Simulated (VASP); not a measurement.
# AgI (P6_3mc) in VASP: notebook

Runs on AgI. Level: r2SCAN. Tasks: single point.

All numbers are computed with VASP 6.6.1; they aren't measurements. Logs are shortened: lines on timing, memory, paths and dates and some standing lists are left out, and cuts for length are marked.

## (1) The cell of the first run

It takes space group P6_3mc (No. 186, hexagonal). Conventional cell: a = 4.590 Å, b = 4.590 Å, c = 7.520 Å, α = 90.00°, β = 90.00°, γ = 120.00°. Within 3.7 Å of I (site symmetry 3m) lie 4 Ag at 2.78 to 2.82 Å. Ag (site symmetry 3m) has 4 I at 2.78 to 2.82 Å within 3.7 Å.

## (2) Single point, r2SCAN

POSCAR

```
AgI
1.0
    4.5900000000      0.0000000000      0.0000000000
   -2.2950000000      3.9750566034      0.0000000000
    0.0000000000      0.0000000000      7.5200000000
I Ag
2 2
Direct
    0.3333333333      0.6666666667      0.5000000000
    0.6666666667      0.3333333333      0.0000000000
    0.3333333333      0.6666666667      0.1300000000
    0.6666666667      0.3333333333      0.6300000000
```

INCAR.step1

```
PREC = Accurate
ENCUT = 550
ISMEAR = -1
SIGMA = 0.05
LREAL = False
LASPH = True
NELM = 120
NBANDS = 26
GGA = PE
ALGO = Normal
EDIFF = 1E-5
LWAVE = True
LCHARG = False
GGA_COMPAT = False
```

INCAR.step2

```
PREC = Accurate
ENCUT = 550
EDIFF = 1E-6
ISMEAR = -1
SIGMA = 0.05
LREAL = False
LASPH = True
NELM = 120
ALGO = Normal
ISIF = 2
LWAVE = False
LCHARG = True
METAGGA = R2SCAN
LMIXTAU = True
LELF = True
LVHAR = True
NBANDS = 26
ISTART = 1
GGA_COMPAT = False
```

KPOINTS

```
regular mesh
0
Gamma
  7 7 4
```

Potentials or basis: VASP PAW PBE potentials, release 64 (I, Ag).

On the command line:

```console
$ cat potpaw_PBE.64/I/POTCAR potpaw_PBE.64/Ag/POTCAR > POTCAR
$ cp INCAR.step1 INCAR
$ mpirun -np 1 vasp_std > vasp.out
$ cp INCAR.step2 INCAR
$ mpirun -np 1 vasp_std > vasp.out
```

OUTCAR:

```text
PREC = Accurate
   ENCUT = 550
   EDIFF = 1E-6
   ISMEAR = -1
   LREAL = False
   LASPH = True
   NELM = 120
   ISIF = 2
   METAGGA = R2SCAN
   ISTART = 1

 ion  position               nearest neighbor table
   1  0.333  0.667  0.500-   3 2.78   4 2.82   4 2.82   4 2.82
   2  0.667  0.333  0.000-   4 2.78   3 2.82   3 2.82   3 2.82
   3  0.333  0.667  0.130-   1 2.78   2 2.82   2 2.82   2 2.82
   4  0.667  0.333  0.630-   2 2.78   1 2.82   1 2.82   1 2.82

  LATTYP: Found a hexagonal cell.
 ALAT       =     4.5900000000
 C/A-ratio  =     1.6383442266

  Lattice vectors:

 A1 = (   4.5900000000,   0.0000000000,   0.0000000000)
 A2 = (  -2.2950000000,   3.9750566034,   0.0000000000)
 A3 = (   0.0000000000,   0.0000000000,   7.5200000000)

Analysis of symmetry for initial positions (statically):
=====================================================================
 Subroutine PRICEL returns:
 Original cell was already a primitive cell.

 Routine SETGRP: Setting up the symmetry group for a
 hexagonal supercell.

 Subroutine GETGRP returns: Found 12 space group operations
 (whereof  6 operations were pure point group operations)
 out of a pool of 24 trial point group operations.

The static configuration has the point symmetry C_3v.
 The point group associated with its full space group is C_6v.

Analysis of symmetry for dynamics (positions and initial velocities):
=====================================================================
 Subroutine PRICEL returns:
 Original cell was already a primitive cell.

 Routine SETGRP: Setting up the symmetry group for a
 hexagonal supercell.

 Subroutine GETGRP returns: Found 12 space group operations
 (whereof  6 operations were pure point group operations)
 out of a pool of 24 trial point group operations.

The dynamic configuration has the point symmetry C_3v.
 The point group associated with its full space group is C_6v.

 Subroutine INISYM returns: Found 12 space group operations
 (whereof  6 operations are pure point group operations),
 and found     1 'primitive' translations

----------------------------------------------------------------------------------------

                                     Primitive cell

  volume of cell :     137.2062

  direct lattice vectors                    reciprocal lattice vectors
     4.590000000  0.000000000  0.000000000     0.217864924  0.125784372  0.000000000
    -2.295000000  3.975056603  0.000000000     0.000000000  0.251568745  0.000000000
     0.000000000  0.000000000  7.520000000     0.000000000  0.000000000  0.132978723

  length of vectors
     4.590000000  4.590000000  7.520000000     0.251568745  0.251568745  0.132978723

  position of ions in fractional coordinates (direct lattice)
     0.333333333  0.666666667  0.500000000
     0.666666667  0.333333333  0.000000000
     0.333333333  0.666666667  0.130000000
     0.666666667  0.333333333  0.630000000

  ion indices of the primitive-cell ions
   primitive index   ion index
                 1           1
                 2           2
                 3           3
                 4           4

----------------------------------------------------------------------------------------

 KPOINTS: regular mesh

Automatic generation of k-mesh.
 Grid dimensions read from file:
 generate k-points for:    7    7    4

 Generating k-lattice:

  Cartesian coordinates                     Fractional coordinates (reciprocal lattice)
     0.031123561  0.017969196  0.000000000     0.142857143  0.000000000  0.000000000
     0.000000000  0.035938392  0.000000000     0.000000000  0.142857143  0.000000000
     0.000000000  0.000000000  0.033244681     0.000000000  0.000000000  0.250000000

  Length of vectors
     0.035938392  0.035938392  0.033244681

  Shift w.r.t. Gamma in fractional coordinates (k-lattice)
     0.000000000  0.000000000  0.000000000

 Subroutine IBZKPT returns following result:
 ===========================================

 Found     24 irreducible k-points:

 Following reciprocal coordinates:
            Coordinates               Weight
  0.000000  0.000000  0.000000      1.000000
  0.142857  0.000000  0.000000      6.000000
  0.285714  0.000000  0.000000      6.000000
  0.428571  0.000000  0.000000      6.000000
  0.142857  0.142857  0.000000      6.000000
  0.285714  0.142857  0.000000     12.000000
[... 16 lines left out ...]
  0.428571  0.142857  0.500000      6.000000
  0.285714  0.285714  0.500000      6.000000
   k-points           NKPTS =     24   k-points in BZ     NKDIM =     24   number of bands    NBANDS=     26
   number of dos      NEDOS =    301   number of ions     NIONS =      4
   total plane-waves  NPLWV =  77760
   dimension x,y,z NGX =    36 NGY =   36 NGZ =   60
   dimension x,y,z NGXF=    72 NGYF=   72 NGZF=  120
   ions per type =               2   2
   NGX,Y,Z   is equivalent  to a cutoff of  13.04, 13.04, 13.26 a.u.
   NGXF,Y,Z  is equivalent  to a cutoff of  26.08, 26.08, 26.53 a.u.
 SYSTEM =  unknown system
   PREC   = accura    normal or accurate (medium, high low for compatibility)
   ISTART =      1    job   : 0-new  1-cont  2-samecut
   ICHARG =      0    charge: 1-file 2-atom 10-const
   ISPIN  =      1    spin polarized calculation?
   LNONCOLLINEAR =      F non collinear calculations
   LSORBIT =      F    spin-orbit coupling
   LASPH  =      T    aspherical Exc in radial PAW
   ENCUT  =  550.0 eV  40.42 Ry    6.36 a.u.   8.78  8.78 14.38*2*pi/ulx,y,z
   NELM   =    120;   NELMIN=  2; NELMDL=  0     # of ELM steps
   EDIFF  = 0.1E-05   stopping-criterion for ELM
   LREAL  =      F    real-space projection
   EDIFFG = 0.1E-04   stopping-criterion for IOM
   NSW    =      0    number of steps for IOM
   IBRION =     -1    ionic relax: 0-MD 1-quasi-New 2-CG
   NFREE  =      0    steps in history (QN), initial steepest desc. (CG)
   ISIF   =      2    stress and relaxation
   ISYM   =      2    0-nonsym 1-usesym 2-fastsym
   POTIM  = 0.5000    time-step for ionic-motion
   TEBEG  =    0.0;   TEEND  =   0.0 temperature during run
   PSTRESS=    0.0 pullay stress
   NELECT =      36.0000    total number of electrons
   NUPDOWN=      -1.0000    fix difference up-down
   EMIN   =  10.00;   EMAX   =-10.00  energy-range for DOS
   EFERMI =   0.00;   METHOD = LEGACY
   ISMEAR =    -1;   SIGMA  =   0.05  broadening in eV -4-tet -1-fermi 0-gaus
   EFERMI_NEDOS =   21; number of points for ismear=-14 and -15
   IALGO  =     38    algorithm
   IMIX   =      4    mixing-type and parameters
     AMIX     =   0.40;   BMIX     =  1.00
     AMIX_MAG =   1.60;   BMIX_MAG =  1.00
  volume/ion in A,a.u.               =      34.30       231.48
  Fermi-wavevector in a.u.,A,eV,Ry     =   1.048056  1.980538 14.944923  1.098421
  Thomas-Fermi vector in A             =   2.182962
   LORBIT       =      0    0 simple, 1 ext, 2 COOP (PROOUT), +10 PAW based schemes
   METAGGA = R2SCAN    functional components
   LHFCALC =     F    Hartree Fock is set to
   AEXX    =    0.0000 exact exchange contribution
   IVDW    =     0    specifies the selected vdW correction
   LEPSILON=     F    determine dielectric tensor
   LRPA    =     F    only Hartree local field effects (RPA)
 non-spin polarized calculation
  energy-cutoff  :      550.00
  volume of cell :      137.21
 maximum number of plane-waves:      4038
 NGX is ok and might be reduce to    36
   NGX = 17   NGY = 17   NGZ = 29

 number of electron      36.0000006 magnetization

 Free energy of the ion-electron system (eV)
  ---------------------------------------------------
  ext. energy  EPLUGINS =         0.00000000
  ---------------------------------------------------
  free energy    TOTEN  =       -93.03506340 eV

  energy without entropy =      -93.03506340  energy(sigma->0) =      -93.03506340

 E-fermi :   3.8043     XC(G=0):  -8.9316

 val. band max:        2.8477915288   @ k =   0.0000   0.0000   0.0000
 cond. band min:       4.6882171421   @ k =   0.0000   0.0000   0.0000
 fundamental gap:      1.8404256133
 Fermi energy:         3.8042639178

 k-point     1 :       0.0000    0.0000    0.0000
  band No.  band energies     occupation
      1     -10.3459      2.00000
      2     -10.0395      2.00000
      3      -1.5004      2.00000
      4      -1.4222      2.00000
      5      -1.4222      2.00000
      6      -1.4103      2.00000
[... 18 lines left out ...]
     25      10.0348      0.00000
     26      10.5627      0.00000

 k-point     2 :       0.1429    0.0000    0.0000
  band No.  band energies     occupation
      1     -10.2974      2.00000
      2     -10.0158      2.00000
      3      -1.4703      2.00000
      4      -1.4606      2.00000
      5      -1.3918      2.00000
      6      -1.3336      2.00000
[... 18 lines left out ...]
     25      10.2200      0.00000
     26      10.4413      0.00000

 k-point     3 :       0.2857    0.0000    0.0000
  band No.  band energies     occupation
      1     -10.1790      2.00000
      2      -9.9677      2.00000
      3      -1.5392      2.00000
      4      -1.4120      2.00000
      5      -1.3284      2.00000
      6      -1.2394      2.00000
[... 18 lines left out ...]
     25      10.6550      0.00000
     26      10.8201      0.00000

 k-point     4 :       0.4286    0.0000    0.0000
  band No.  band energies     occupation
      1     -10.0654      2.00000
      2      -9.9434      2.00000
      3      -1.5497      2.00000
      4      -1.4100      2.00000
      5      -1.2846      2.00000
      6      -1.1448      2.00000
[... 18 lines left out ...]
     25      10.8083      0.00000
     26      12.3064      0.00000
[... 496 lines left out ...]
      1     -10.0191      2.00000
      2     -10.0191      2.00000
      3      -1.5898      2.00000
      4      -1.5898      2.00000
      5      -1.2303      2.00000
      6      -1.2303      2.00000
[... 18 lines left out ...]
     25      10.5455      0.00000
     26      10.5455      0.00000

 k-point    23 :       0.4286    0.1429    0.5000
  band No.  band energies     occupation
      1      -9.9832      2.00000
      2      -9.9832      2.00000
      3      -1.5848      2.00000
      4      -1.5848      2.00000
      5      -1.1970      2.00000
      6      -1.1970      2.00000
[... 18 lines left out ...]
     25      11.2058      0.00000
     26      11.2058      0.00000

 k-point    24 :       0.2857    0.2857    0.5000
  band No.  band energies     occupation
      1      -9.9747      2.00000
      2      -9.9747      2.00000
      3      -1.4973      2.00000
      4      -1.4973      2.00000
      5      -1.2636      2.00000
      6      -1.2636      2.00000
[... 18 lines left out ...]
     25      10.9174      0.00000
     26      10.9174      0.00000

------------------------ aborting loop because EDIFF is reached ----------------------------------------

  FORCE on cell =-STRESS in cart. coord.  units (eV):
  Direction    XX          YY          ZZ          XY          YZ          ZX
  --------------------------------------------------------------------------------------
  -------------------------------------------------------------------------------------
  Total        0.7259418      0.7259418      1.2398322      0.0000000     -0.0000000      0.0000000
  in kB        8.4769288      8.4769288     14.4777026      0.0000000     -0.0000000      0.0000000
  external PRESSURE =      10.4771867 kB  Pullay stress =       0.0000000 kB

 VOLUME and BASIS-vectors are now :
 -----------------------------------------------------------------------------
  energy-cutoff  :      550.00
  volume of cell :      137.21
      direct lattice vectors                 reciprocal lattice vectors
     4.590000000  0.000000000  0.000000000     0.217864924  0.125784372  0.000000000
    -2.295000000  3.975056603  0.000000000     0.000000000  0.251568745  0.000000000
     0.000000000  0.000000000  7.520000000     0.000000000  0.000000000  0.132978723

 POSITION                                       TOTAL-FORCE (eV/Angst)
 -----------------------------------------------------------------------------------
     -0.00000      2.65004      3.76000        -0.000000      0.000000      0.079536
      2.29500      1.32502      0.00000         0.000000     -0.000000      0.079536
     -0.00000      2.65004      0.97760         0.000000     -0.000000     -0.079536
      2.29500      1.32502      4.73760        -0.000000      0.000000     -0.079536
 -----------------------------------------------------------------------------------
    total drift:                                0.000000      0.000000     -0.001545

  FREE ENERGIE OF THE ION-ELECTRON SYSTEM (eV)
  ---------------------------------------------------
  free  energy   TOTEN  =       -93.0350633954 eV

  energy  without entropy=      -93.0350633950  energy(sigma->0) =      -93.03506340
```

It took 9.2 min on 1 thread of Oxide Virtual Turin-like, shared host; peak memory 0.3 GiB.

Results:

- Free energy: -93.0351 eV
- Pressure: 1.0 GPa
- Largest force: 0.080 eV/Å
- Band gap on the k mesh: 1.84 eV

Forces on the atoms (eV/Å):
```
I    0.000  0.000  0.080
I    0.000  0.000  0.080
Ag   0.000  0.000 -0.080
Ag   0.000  0.000 -0.080
```

Stress tensor (GPa, compression positive):
```
0.85 0.00 0.00
0.00 0.85 0.00
0.00 0.00 1.45
```

Caveat: the PAW data sets were made with another functional, which shifts forces and pressure a little; spin-orbit coupling is left out, which moves the levels of the heavy elements. r2SCAN opens gaps a little over a GGA but as a rule still falls short of measured ones.

## (3) Single point, r2SCAN

This run uses another cell than the first one, of 34.99 Å³/atom.

POSCAR

```
AgI
1.0
    4.6203982369      0.0000000000      0.0000000000
   -2.3101991184      4.0013822488      0.0000000000
    0.0000000000      0.0000000000      7.5698027759
I Ag
2 2
Direct
    0.3333333333      0.6666666667      0.5000000000
    0.6666666667      0.3333333333      0.0000000000
    0.3333333333      0.6666666667      0.1300000000
    0.6666666667      0.3333333333      0.6300000000
```

INCAR.step1

```
PREC     = Accurate       # precision mode
ENCUT    = 550            # plane-wave cutoff, eV
ISMEAR   = -1             # smearing method
SIGMA    = 0.05           # smearing width, eV
LREAL    = F              # projectors in reciprocal space
LASPH    = T              # aspherical terms in the spheres
NELM     = 120            # most SCF steps
NBANDS   = 26             # bands
GGA      = PE             # functional
ALGO     = Normal         # electronic algorithm
EDIFF    = 1E-5           # SCF threshold, eV
LWAVE    = T              # write WAVECAR
LCHARG   = F              # write CHGCAR
GGA_COMPAT= F
```

INCAR.step2

```
PREC     = Accurate       # precision mode
ENCUT    = 550            # plane-wave cutoff, eV
EDIFF    = 1E-6           # SCF threshold, eV
ISMEAR   = -1             # smearing method
SIGMA    = 0.05           # smearing width, eV
LREAL    = F              # projectors in reciprocal space
LASPH    = T              # aspherical terms in the spheres
NELM     = 120            # most SCF steps
ALGO     = Normal         # electronic algorithm
ISIF     = 2              # what is computed and relaxed
LWAVE    = F              # write WAVECAR
LCHARG   = T              # write CHGCAR
METAGGA  = R2SCAN         # meta-GGA
LMIXTAU  = T            
LELF     = T              # ELF
LVHAR    = T            
NBANDS   = 26             # bands
ISTART   = 1            
GGA_COMPAT= F
```

KPOINTS

```
Automatic mesh
0
Gamma
  7 7 4
```

Potentials or basis: VASP PAW PBE potentials, release 64 (I, Ag).

On the command line:

```console
$ cat potpaw_PBE.64/I/POTCAR potpaw_PBE.64/Ag/POTCAR > POTCAR
$ cp INCAR.step1 INCAR
$ mpirun -np 1 vasp_std > vasp.out
$ cp INCAR.step2 INCAR
$ mpirun -np 1 vasp_std > vasp.out
```

It took 7.8 min on 1 thread of Oxide Virtual Turin-like, shared host; peak memory 0.31 GiB.

Results (log left out):

```yaml
Free_energy: -93.0480 eV
Pressure: 0.4 GPa
Largest_force: 0.074 eV/Å
Band_gap_on_the_k_mesh: 1.84 eV
```

Forces on the atoms (eV/Å):
```
I    0.000  0.000  0.074
I    0.000  0.000  0.074
Ag   0.000  0.000 -0.074
Ag   0.000  0.000 -0.074
```

Stress tensor (GPa, compression positive):
```
0.22 0.00 0.00
0.00 0.22 0.00
0.00 0.00 0.73
```

Levels at points of the mesh, in eV from the valence-band top:
| k point | band 16 | band 17 | band 18 | band 19 | band 20 | band 21 |
| --- | --- | --- | --- | --- | --- | --- |
| (0.00, 0.00, 0.00) | -0.03 | 0.00 | 0.00 | 1.84 | 3.15 | 6.28 |
| (0.00, 0.00, 0.50) | -0.38 | -0.38 | -0.38 | 3.14 | 3.14 | 6.06 |

Caveat: the PAW data sets were made with another functional, which shifts forces and pressure a little; spin-orbit coupling is left out, which moves the levels of the heavy elements.

## (4) Single point, r2SCAN

This run uses another cell than the first one, of 35.67 Å³/atom.

POSCAR

```
AgI
1.0
    4.6504016635      0.0000000000      0.0000000000
   -2.3252008318      4.0273659785      0.0000000000
    0.0000000000      0.0000000000      7.6189587167
I Ag
2 2
Direct
    0.3333333333      0.6666666667      0.5000000000
    0.6666666667      0.3333333333      0.0000000000
    0.3333333333      0.6666666667      0.1300000000
    0.6666666667      0.3333333333      0.6300000000
```

INCAR.step1 is that of step 3.

Edit INCAR.step2 of step 3 so:

```diff
@@ -11,7 +11,5 @@
 LWAVE    = F              # write WAVECAR
-LCHARG   = T              # write CHGCAR
+LCHARG   = F              # write CHGCAR
 METAGGA  = R2SCAN         # meta-GGA
 LMIXTAU  = T            
-LELF     = T              # ELF
-LVHAR    = T            
 NBANDS   = 26             # bands
```

KPOINTS is that of step 3.

On the command line:

```console
$ cat potpaw_PBE.64/I/POTCAR potpaw_PBE.64/Ag/POTCAR > POTCAR
$ cp INCAR.step1 INCAR
$ mpirun -np 1 vasp_std > vasp.out
$ cp INCAR.step2 INCAR
$ mpirun -np 1 vasp_std > vasp.out
```

Wall time 10 min (1 thread of Oxide Virtual Turin-like, shared host); peak memory 0.3 GiB.

The run converged. Its results:

```yaml
Free_energy: -93.0504 eV
Pressure: -0.2 GPa
Largest_force: 0.068 eV/Å
Band_gap_on_the_k_mesh: 1.84 eV
```

Forces in eV/Å, atoms in the order of the input:
```
I    0.000  0.000  0.068
I    0.000  0.000  0.068
Ag   0.000  0.000 -0.068
Ag   0.000  0.000 -0.068
```

Stress tensor (GPa, compression positive):
```
-0.33  0.00  0.00
 0.00 -0.33  0.00
 0.00  0.00  0.10
```

Levels at points of the mesh, in eV from the valence-band top:
```tsv
k point	band 14	band 15	band 16	band 17	band 18	band 19	band 20	band 21	band 22	band 23
(0.00, 0.00, 0.00)	-0.71	-0.71	-0.03	0.00	0.00	1.84	3.16	6.32	6.32	6.45
(0.00, 0.00, 0.50)	-1.58	-0.36	-0.36	-0.36	-0.36	3.13	3.13	6.06	6.06	6.61
```

Caveat: the PAW data sets were made with another functional, which shifts forces and pressure a little; spin-orbit coupling is left out, which moves the levels of the heavy elements. r2SCAN opens gaps a little over a GGA but as a rule still falls short of measured ones.

(Part 1 of 2 ends here.)
